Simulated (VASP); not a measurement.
# F (C2/m) in VASP: single point with PBEsol

Aim: the single point of F with PBEsol.

Everything below comes from runs of VASP 6.6.1. Logs are shortened: lines on timing, memory, paths and dates and some standing lists are left out, and cuts for length are marked.

**1. The cell of the first run**

It takes space group C2/m (No. 12, monoclinic). The conventional cell has a = 6.404 Å, b = 3.554 Å, c = 7.523 Å, α = 90.00°, β = 113.16°, γ = 90.00°. F (site symmetry m) has 1 F at 1.40 Å within 1.9 Å. F (site symmetry m) has 1 F at 1.40 Å within 1.9 Å.

**2. Single point, PBEsol (19.68 Å³/atom)**

INCAR

```
SYSTEM = F
  PREC = Accurate
  ENCUT = 1350
  EDIFF = 1E-6
  ISMEAR = 0
  SIGMA = 0.05
  LREAL = .FALSE.
  LASPH = .TRUE.
  NELM = 120
  ALGO = Normal
  ISIF = 2
  LWAVE = .FALSE.
  LCHARG = .FALSE.
  GGA = PS
  NBANDS = 22
  GGA_COMPAT = .FALSE.
```

KPOINTS

```
Automatic mesh
0
G
  4 4 2
  0 0 0
```

POSCAR

```
F
1.0
    3.1926436540     -1.7769917959     -0.2462442210
    3.1926436540      1.7769917959     -0.2462442210
   -2.4179634736      0.0000000000      7.1235483043
F
4
Direct
    0.0848459664      0.0848459664      0.0940038325
    0.9151540336      0.9151540336      0.9059961675
    0.5015719855      0.5015719855      0.5937195244
    0.4984280145      0.4984280145      0.4062804756
```

Potentials or basis: VASP PAW PBE potentials, release 64 (F_h).

The run is started by

```bash
$ cat potpaw_PBE.64/F_h/POTCAR > POTCAR
$ mpirun -np 1 vasp_std > vasp.out
```

OUTCAR:

```text
SYSTEM = F
   PREC = Accurate
   ENCUT = 1350
   EDIFF = 1E-6
   ISMEAR = 0
   LREAL = .FALSE.
   LASPH = .TRUE.
   NELM = 120
   ISIF = 2
   GGA = PS

 ion  position               nearest neighbor table
   1  0.085  0.085  0.094-   2 1.40
   2  0.915  0.915  0.906-   1 1.40
   3  0.502  0.502  0.594-   4 1.40
   4  0.498  0.498  0.406-   3 1.40

  LATTYP: Found a base centered monoclinic cell.
 ALAT       =     6.4042516246
 B/A-ratio  =     0.5549412797
 C/A-ratio  =     1.1746464453
 COS(beta)  =    -0.3932887866

  Lattice vectors:

 A1 = (   3.1926436540,  -1.7769917959,  -0.2462442210)
 A2 = (   3.1926436540,   1.7769917959,  -0.2462442210)
 A3 = (  -2.4179634736,   0.0000000000,   7.1235483043)

Analysis of symmetry for initial positions (statically):
=====================================================================
 Subroutine PRICEL returns:
 Original cell was already a primitive cell.

 Routine SETGRP: Setting up the symmetry group for a
 base centered monoclinic supercell.

 Subroutine GETGRP returns: Found  4 space group operations
 (whereof  4 operations were pure point group operations)
 out of a pool of  4 trial point group operations.

The static configuration has the point symmetry C_2h.

Analysis of symmetry for dynamics (positions and initial velocities):
=====================================================================
 Subroutine PRICEL returns:
 Original cell was already a primitive cell.

 Routine SETGRP: Setting up the symmetry group for a
 base centered monoclinic supercell.

 Subroutine GETGRP returns: Found  4 space group operations
 (whereof  4 operations were pure point group operations)
 out of a pool of  4 trial point group operations.

The dynamic configuration has the point symmetry C_2h.

 Subroutine INISYM returns: Found  4 space group operations
 (whereof  4 operations are pure point group operations),
 and found     1 'primitive' translations

----------------------------------------------------------------------------------------

                                     Primitive cell

  volume of cell :      78.7120

  direct lattice vectors                    reciprocal lattice vectors
     3.192643654 -1.776991796 -0.246244221     0.160820293 -0.281374400  0.054587626
     3.192643654  1.776991796 -0.246244221     0.160820293  0.281374400  0.054587626
    -2.417963474  0.000000000  7.123548304     0.011118355  0.000000000  0.144153409

  length of vectors
     3.662145486  3.662145486  7.522731406     0.328655638  0.328655638  0.144581545

  position of ions in fractional coordinates (direct lattice)
     0.084845966  0.084845966  0.094003833
     0.915154034  0.915154034  0.905996167
     0.501571985  0.501571985  0.593719524
     0.498428014  0.498428014  0.406280476

  ion indices of the primitive-cell ions
   primitive index   ion index
                 1           1
                 2           2
                 3           3
                 4           4

----------------------------------------------------------------------------------------

 KPOINTS: Automatic mesh

Automatic generation of k-mesh.
 Grid dimensions read from file:
 generate k-points for:    4    4    2

 Generating k-lattice:

  Cartesian coordinates                     Fractional coordinates (reciprocal lattice)
     0.040205073 -0.070343600  0.013646907     0.250000000 -0.000000000  0.000000000
     0.040205073  0.070343600  0.013646907    -0.000000000  0.250000000  0.000000000
     0.005559177  0.000000000  0.072076705    -0.000000000 -0.000000000  0.500000000

  Length of vectors
     0.082163910  0.082163910  0.072290773

  Shift w.r.t. Gamma in fractional coordinates (k-lattice)
     0.000000000  0.000000000  0.000000000

 Subroutine IBZKPT returns following result:
 ===========================================

 Found     14 irreducible k-points:

 Following reciprocal coordinates:
            Coordinates               Weight
  0.000000  0.000000  0.000000      1.000000
  0.250000 -0.000000 -0.000000      4.000000
  0.500000 -0.000000 -0.000000      2.000000
  0.250000  0.250000 -0.000000      2.000000
  0.500000  0.250000 -0.000000      4.000000
 -0.250000  0.250000  0.000000      2.000000
  0.500000  0.500000 -0.000000      1.000000
  0.000000  0.000000  0.500000      1.000000
  0.250000  0.000000  0.500000      4.000000
  0.500000  0.000000  0.500000      2.000000
  0.250000  0.250000  0.500000      2.000000
  0.500000  0.250000  0.500000      4.000000
 -0.250000  0.250000  0.500000      2.000000
  0.500000  0.500000  0.500000      1.000000
   k-points           NKPTS =     14   k-points in BZ     NKDIM =     14   number of bands    NBANDS=     22
   number of dos      NEDOS =    301   number of ions     NIONS =      4
   total plane-waves  NPLWV = 207360
   dimension x,y,z NGX =    48 NGY =   48 NGZ =   90
   dimension x,y,z NGXF=    96 NGYF=   96 NGZF=  180
   ions per type =               4
   NGX,Y,Z   is equivalent  to a cutoff of  21.79, 21.79, 19.89 a.u.
   NGXF,Y,Z  is equivalent  to a cutoff of  43.58, 43.58, 39.78 a.u.
 SYSTEM =  F
   PREC   = accura    normal or accurate (medium, high low for compatibility)
   ISTART =      0    job   : 0-new  1-cont  2-samecut
   ICHARG =      2    charge: 1-file 2-atom 10-const
   ISPIN  =      1    spin polarized calculation?
   LNONCOLLINEAR =      F non collinear calculations
   LSORBIT =      F    spin-orbit coupling
   LASPH  =      T    aspherical Exc in radial PAW
   ENCUT  = 1350.0 eV  99.22 Ry    9.96 a.u.  10.97 10.97 22.54*2*pi/ulx,y,z
   NELM   =    120;   NELMIN=  2; NELMDL= -5     # of ELM steps
   EDIFF  = 0.1E-05   stopping-criterion for ELM
   LREAL  =      F    real-space projection
   EDIFFG = 0.1E-04   stopping-criterion for IOM
   NSW    =      0    number of steps for IOM
   IBRION =     -1    ionic relax: 0-MD 1-quasi-New 2-CG
   NFREE  =      0    steps in history (QN), initial steepest desc. (CG)
   ISIF   =      2    stress and relaxation
   ISYM   =      2    0-nonsym 1-usesym 2-fastsym
   POTIM  = 0.5000    time-step for ionic-motion
   TEBEG  =    0.0;   TEEND  =   0.0 temperature during run
   PSTRESS=    0.0 pullay stress
   NELECT =      28.0000    total number of electrons
   NUPDOWN=      -1.0000    fix difference up-down
   EMIN   =  10.00;   EMAX   =-10.00  energy-range for DOS
   EFERMI =   0.00;   METHOD = LEGACY
   ISMEAR =     0;   SIGMA  =   0.05  broadening in eV -4-tet -1-fermi 0-gaus
   EFERMI_NEDOS =   21; number of points for ismear=-14 and -15
   IALGO  =     38    algorithm
   IMIX   =      4    mixing-type and parameters
     AMIX     =   0.40;   BMIX     =  1.00
     AMIX_MAG =   1.60;   BMIX_MAG =  1.00
  volume/ion in A,a.u.               =      19.68       132.79
  Fermi-wavevector in a.u.,A,eV,Ry     =   1.159971  2.192028 18.307089  1.345533
  Thomas-Fermi vector in A             =   2.296558
   LORBIT       =      0    0 simple, 1 ext, 2 COOP (PROOUT), +10 PAW based schemes
   GGA     = PS    functional components
   LHFCALC =     F    Hartree Fock is set to
   AEXX    =    0.0000 exact exchange contribution
   IVDW    =     0    specifies the selected vdW correction
   LEPSILON=     F    determine dielectric tensor
   LRPA    =     F    only Hartree local field effects (RPA)
 non-spin polarized calculation
 Gauss-broadening in eV      SIGMA  =   0.05
  energy-cutoff  :     1350.00
  volume of cell :       78.71
 maximum number of plane-waves:      8888
 NGX is ok and might be reduce to    48

 number of electron      28.0000001 magnetization

 Free energy of the ion-electron system (eV)
  ---------------------------------------------------
  ext. energy  EPLUGINS =         0.00000000
  ---------------------------------------------------
  free energy    TOTEN  =        -7.96407518 eV

  energy without entropy =       -7.96407518  energy(sigma->0) =       -7.96407518

 E-fermi :  -5.1948     XC(G=0):  -6.6559

 val. band max:       -5.4211805359   @ k =   0.5000   0.5000  -0.0000
 cond. band min:      -2.3349754950   @ k =   0.0000   0.0000   0.0000
 fundamental gap:      3.0862050409
 Fermi energy:        -5.1948155964

 k-point     1 :       0.0000    0.0000    0.0000
  band No.  band energies     occupation
      1     -30.4387      2.00000
      2     -30.2934      2.00000
      3     -23.9224      2.00000
      4     -23.6829      2.00000
      5     -12.0687      2.00000
      6     -11.5301      2.00000
[... 14 lines left out ...]
     21      13.9481      0.00000
     22      14.1337      0.00000

 k-point     2 :       0.2500   -0.0000   -0.0000
  band No.  band energies     occupation
      1     -30.4194      2.00000
      2     -30.2833      2.00000
      3     -23.8834      2.00000
      4     -23.7059      2.00000
      5     -11.9883      2.00000
      6     -11.6011      2.00000
[... 14 lines left out ...]
     21      11.5638      0.00000
     22      13.2554      0.00000

 k-point     3 :       0.5000   -0.0000   -0.0000
  band No.  band energies     occupation
      1     -30.3998      2.00000
      2     -30.2734      2.00000
      3     -23.8263      2.00000
      4     -23.7470      2.00000
      5     -11.8317      2.00000
      6     -11.7470      2.00000
[... 14 lines left out ...]
     21      10.3904      0.00000
     22      10.6865      0.00000

 k-point     4 :       0.2500    0.2500   -0.0000
  band No.  band energies     occupation
      1     -30.4164      2.00000
      2     -30.2873      2.00000
      3     -23.8600      2.00000
      4     -23.7441      2.00000
      5     -11.9255      2.00000
      6     -11.6915      2.00000
[... 14 lines left out ...]
     21      11.3488      0.00000
     22      12.4912      0.00000

 k-point     5 :       0.5000    0.2500   -0.0000
  band No.  band energies     occupation
      1     -30.4004      2.00000
      2     -30.2734      2.00000
      3     -23.8380      2.00000
      4     -23.7498      2.00000
      5     -11.8498      2.00000
      6     -11.7383      2.00000
[... 14 lines left out ...]
     21      10.2902      0.00000
     22      11.4321      0.00000

 k-point     6 :      -0.2500    0.2500    0.0000
  band No.  band energies     occupation
      1     -30.4034      2.00000
      2     -30.2695      2.00000
      3     -23.8661      2.00000
      4     -23.7068      2.00000
      5     -11.9435      2.00000
      6     -11.6176      2.00000
[... 14 lines left out ...]
     21       9.6949      0.00000
     22      11.1490      0.00000

 k-point     7 :       0.5000    0.5000   -0.0000
  band No.  band energies     occupation
      1     -30.4010      2.00000
      2     -30.2734      2.00000
      3     -23.8497      2.00000
      4     -23.7525      2.00000
      5     -11.8699      2.00000
      6     -11.7265      2.00000
[... 14 lines left out ...]
     21      11.1294      0.00000
     22      12.1258      0.00000

 k-point     8 :       0.0000    0.0000    0.5000
  band No.  band energies     occupation
      1     -30.4295      2.00000
      2     -30.3034      2.00000
      3     -23.8427      2.00000
      4     -23.7639      2.00000
      5     -11.8522      2.00000
      6     -11.7657      2.00000
[... 14 lines left out ...]
     21      14.3919      0.00000
     22      14.6732      0.00000

 k-point     9 :       0.2500    0.0000    0.5000
  band No.  band energies     occupation
      1     -30.4166      2.00000
      2     -30.2864      2.00000
      3     -23.8581      2.00000
      4     -23.7317      2.00000
      5     -11.9126      2.00000
      6     -11.6759      2.00000
[... 14 lines left out ...]
     21      10.9725      0.00000
     22      11.7425      0.00000

 k-point    10 :       0.5000    0.0000    0.5000
  band No.  band energies     occupation
      1     -30.4034      2.00000
      2     -30.2695      2.00000
      3     -23.8661      2.00000
      4     -23.7069      2.00000
      5     -11.9383      2.00000
      6     -11.6176      2.00000
[... 14 lines left out ...]
     21      10.1754      0.00000
     22      11.8017      0.00000

 k-point    11 :       0.2500    0.2500    0.5000
  band No.  band energies     occupation
      1     -30.4188      2.00000
      2     -30.2847      2.00000
      3     -23.8827      2.00000
      4     -23.7211      2.00000
      5     -11.9709      2.00000
      6     -11.6335      2.00000
[... 14 lines left out ...]
     21      11.3076      0.00000
     22      11.7105      0.00000

 k-point    12 :       0.5000    0.2500    0.5000
  band No.  band energies     occupation
      1     -30.4020      2.00000
      2     -30.2717      2.00000
      3     -23.8570      2.00000
      4     -23.7305      2.00000
      5     -11.9163      2.00000
      6     -11.6741      2.00000
[... 14 lines left out ...]
     21       9.5456      0.00000
     22      11.1566      0.00000

 k-point    13 :      -0.2500    0.2500    0.5000
  band No.  band energies     occupation
      1     -30.3998      2.00000
      2     -30.2734      2.00000
      3     -23.8263      2.00000
      4     -23.7470      2.00000
      5     -11.8277      2.00000
      6     -11.7455      2.00000
[... 14 lines left out ...]
     21      10.7974      0.00000
     22      10.8205      0.00000

 k-point    14 :       0.5000    0.5000    0.5000
  band No.  band energies     occupation
      1     -30.4004      2.00000
      2     -30.2741      2.00000
      3     -23.8406      2.00000
      4     -23.7614      2.00000
      5     -11.8547      2.00000
      6     -11.7725      2.00000
[... 14 lines left out ...]
     21       9.2885      0.00000
     22       9.4333      0.00000

------------------------ aborting loop because EDIFF is reached ----------------------------------------

  FORCE on cell =-STRESS in cart. coord.  units (eV):
  Direction    XX          YY          ZZ          XY          YZ          ZX
  --------------------------------------------------------------------------------------
  -------------------------------------------------------------------------------------
  Total       -0.2774040     -0.2383765     -0.3921810      0.0000000      0.0000000     -0.0108083
  in kB       -5.6465384     -4.8521367     -7.9828177      0.0000000      0.0000000     -0.2200027
  external PRESSURE =      -6.1604976 kB  Pullay stress =       0.0000000 kB

 VOLUME and BASIS-vectors are now :
 -----------------------------------------------------------------------------
  energy-cutoff  :     1350.00
  volume of cell :       78.71
      direct lattice vectors                 reciprocal lattice vectors
     3.192643654 -1.776991796 -0.246244221     0.160820293 -0.281374400  0.054587626
     3.192643654  1.776991796 -0.246244221     0.160820293  0.281374400  0.054587626
    -2.417963474  0.000000000  7.123548304     0.011118355  0.000000000  0.144153409

 POSITION                                       TOTAL-FORCE (eV/Angst)
 -----------------------------------------------------------------------------------
      0.31447      0.00000      0.62786        -0.030252      0.000000     -0.067138
      3.65286      0.00000      6.00320         0.030252      0.000000      0.067138
      1.76709      0.00000      3.98237         0.027567      0.000000     -0.073542
      2.20023      0.00000      2.64869        -0.027567      0.000000      0.073542
 -----------------------------------------------------------------------------------
    total drift:                                0.000000     -0.000000     -0.000000

  FREE ENERGIE OF THE ION-ELECTRON SYSTEM (eV)
  ---------------------------------------------------
  free  energy   TOTEN  =        -7.9640751766 eV

  energy  without entropy=       -7.9640751766  energy(sigma->0) =       -7.96407518
```

Run time: 2.4 min. Hardware: 1 thread of Intel Xeon Platinum 8259CL at 2.50GHz (Skylake/Cascade Lake), shared host; peak memory 0.47 GiB.

What came out:

- Free energy: -7.9641 eV
- Pressure: -0.6 GPa
- Largest force: 0.079 eV/Å
- Band gap on the k mesh: 3.09 eV (least direct gap 3.17 eV)

Forces in eV/Å, atoms in the order of the input:
```
F   -0.030  0.000 -0.067
F    0.030  0.000  0.067
F    0.028  0.000 -0.074
F   -0.028  0.000  0.074
```

Stress tensor (GPa, compression positive):
```
-0.56  0.00 -0.02
 0.00 -0.49  0.00
-0.02  0.00 -0.80
```

Caveat: the k points lie up to 0.52 Å⁻¹ apart; this functional lacks dispersion, which holds the molecules together, so the pressure and a relaxed volume are unreliable; the PAW data sets were made with another functional, which shifts forces and pressure a little. A k mesh can miss the band edges.
